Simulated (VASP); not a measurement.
Write the native input for VASP 6.6.1 that does the following.

```
Task                   : single point
Functional             : PBE
Potentials or basis    : VASP PAW PBE potentials, release 64 (Mg, O)
Cutoff                 : 600 eV
k mesh                 : 14 × 14 × 14
Occupations            : gaussian, width 0.02 eV
Spin                   : no spin polarisation
Dipole correction      : no
Further INCAR settings : ALGO = Normal; EDIFF = 1e-06; NBANDS = 11
```

The structure of MgO lies in POSCAR:

```
MgO
1.0
    0.0000000000      2.1268299470      2.1268299470
    2.1268299470      0.0000000000      2.1268299470
    2.1268299470      2.1268299470      0.0000000000
Mg O
1 1
Direct
    0.0000000000      0.0000000000      0.0000000000
    0.5000000000      0.5000000000      0.5000000000
```

One way to write it, as run:

INCAR

```
SYSTEM = MgO
PREC     = Accurate       ! precision mode
ENCUT    = 600            ! plane-wave cutoff, eV
EDIFF    = 1E-6           ! SCF threshold, eV
ISMEAR   = 0              ! smearing method
SIGMA    = 0.02           ! smearing width, eV
LREAL    = .False.        ! projectors in reciprocal space
LASPH    = .True.         ! aspherical terms in the spheres
NELM     = 120            ! most SCF steps
ALGO     = Normal         ! electronic algorithm
ISIF     = 2              ! what is computed and relaxed
LWAVE    = .False.        ! write WAVECAR
LCHARG   = .False.        ! write CHGCAR
GGA      = PE             ! functional
NBANDS   = 11             ! bands
GGA_COMPAT= .False.
```

KPOINTS

```
regular mesh
0
Gamma
  14 14 14
  0 0 0
```

Potentials or basis: VASP PAW PBE potentials, release 64 (Mg, O).

Command:

```bash
$ cat potpaw_PBE.64/Mg/POTCAR potpaw_PBE.64/O/POTCAR > POTCAR
$ mpirun -np 1 vasp_std > vasp.out
```

It gave:

| Quantity | Value |
| --- | --- |
| Pressure | -1.0 GPa |
| Band gap on the k mesh | 4.45 eV |

It took 14 s on 1 thread of Intel(R) Xeon(R) Processor (Emerald Rapids) (shared host), peak memory 0.16 GiB.
